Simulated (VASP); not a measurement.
Set up this calculation in VASP 6.6.1, as the native input.

```
Task                   : electric field gradients
Functional             : PBE
Potentials or basis    : VASP PAW PBE potentials, release 64 (Sc_sv, S, O)
Cutoff                 : 520 eV
k mesh                 : 12 × 12 × 10
Occupations            : fermi-dirac, width 0.15 eV
Spin                   : no spin polarisation
Dipole correction      : no
Further INCAR settings : ALGO = Normal; EDIFF = 1e-08; NBANDS = 25
```

The structure of Sc2SO lies in POSCAR:

```
Sc2SO
1.0
    3.4732728768      0.0000000000      0.0000000000
    0.0000000000      3.4732728768      0.0000000000
    0.0000000000      0.0000000000      4.9002914570
Sc S O
2 1 1
Direct
    0.0000000000      0.0000000000      0.5000000000
    0.5000000000      0.5000000000      0.0000000000
    0.5000000000      0.5000000000      0.5000000000
    0.0000000000      0.0000000000      0.0000000000
```

The input as run:

INCAR

```
  PREC = Accurate
  ENCUT = 520
  EDIFF = 1E-8
  ISMEAR = -1
  SIGMA = 0.15
  LREAL = False
  LASPH = True
  NELM = 120
  ALGO = Normal
  ISIF = 2
  LWAVE = False
  LCHARG = False
  GGA = PE
  LEFG = True
  NBANDS = 25
  GGA_COMPAT = False
```

KPOINTS

```
Automatic mesh
0
Gamma
  12 12 10
```

Potentials or basis: VASP PAW PBE potentials, release 64 (Sc_sv, S, O).

Launch:

```bash
$ cat potpaw_PBE.64/Sc_sv/POTCAR potpaw_PBE.64/S/POTCAR potpaw_PBE.64/O/POTCAR > POTCAR
$ mpirun -np 1 vasp_std > vasp.out
```

Results of the run:

```
Pressure                                : 0.4 GPa
Band gap on the k mesh                  : zero (bands 17 and 18 overlap by 3.74 eV)
Largest electric field gradient by atom : Sc +37.2, -46.0; S +3.6; O -8.6 V/Å²
```

Caveat: without QUAD_EFG the Cq values of the log hold for a quadrupole moment of 1 mb, not for the nuclei.

Run time: 4.2 min on 1 thread of Intel(R) Xeon(R) Processor (Emerald Rapids), with other jobs on the host, peak memory 0.35 GiB.
